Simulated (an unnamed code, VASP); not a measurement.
## One calculation of Y2TlRe, two programs

```xyz
4
Lattice="1.7497 1.0102 9.4772 -1.7497 1.0102 9.4772 0.0000 -2.0203 9.4772" Properties=species:S:1:pos:R:3 pbc="T T T"
Y     0.0000    0.0000    6.7885
Y     0.0000    0.0000   21.6431
Tl    0.0000    0.0000    0.0000
Re    0.0000    0.0000   14.2158
```

Alike in both runs: functional PBE; k mesh 6 × 6 × 6; occupations gaussian, width 0.1 eV; no spin polarisation.

The unnamed code relaxed the structure, and its values are those at the end. VASP's run is a single point on that final structure, the one shown.

|  | VASP | unnamed code |
| --- | --- | --- |
| version | VASP 6.6.1 | unnamed code |
| potentials or method | VASP PAW PBE potentials, release 64 (Y_sv, Tl_d, Re) | scalar-relativistic, plane waves, PAW |
| plane-wave cutoff (eV) | 520 | 420 |
| valence electrons in the cell | 42 | 50 |

```tsv
	VASP	unnamed code	unnamed code less VASP
gap on the k mesh at the Fermi level (eV)	none	none	-
pressure (GPa)	-0.1	0.0	+0.11
rms of the force components (eV/Å)	0.001	0.012	+0.0109
```

A gap of «none» marks a metal or a gap that the smearing closes. VASP's potentials hold 42 valence electrons a cell and the unnamed code's 50, so a difference there can come from the potentials and not from the codes.

Neither program's run includes spin-orbit coupling.

Cost of the runs:

|  | unnamed code | VASP |
| --- | --- | --- |
| wall time | 81 s | not given |
| run on | 1 thread | 1 core |
| processor | Arm Neoverse V1 | Intel Xeon Platinum 8259CL (Skylake/Cascade Lake) |
| launch command | `dft run input.yaml --threads 1 --pin off --max-ram 2560MiB --backend cpu --events-out ev --progress --plain --runs-dir out` | `mpirun -np 1 vasp_std > vasp.out` |

Each time is that of a single run on a host shared with other jobs, which can slow it. The unnamed code's time covers its whole relaxation, of 15 steps. The unnamed code was a development build. These times show the scale of the cost.
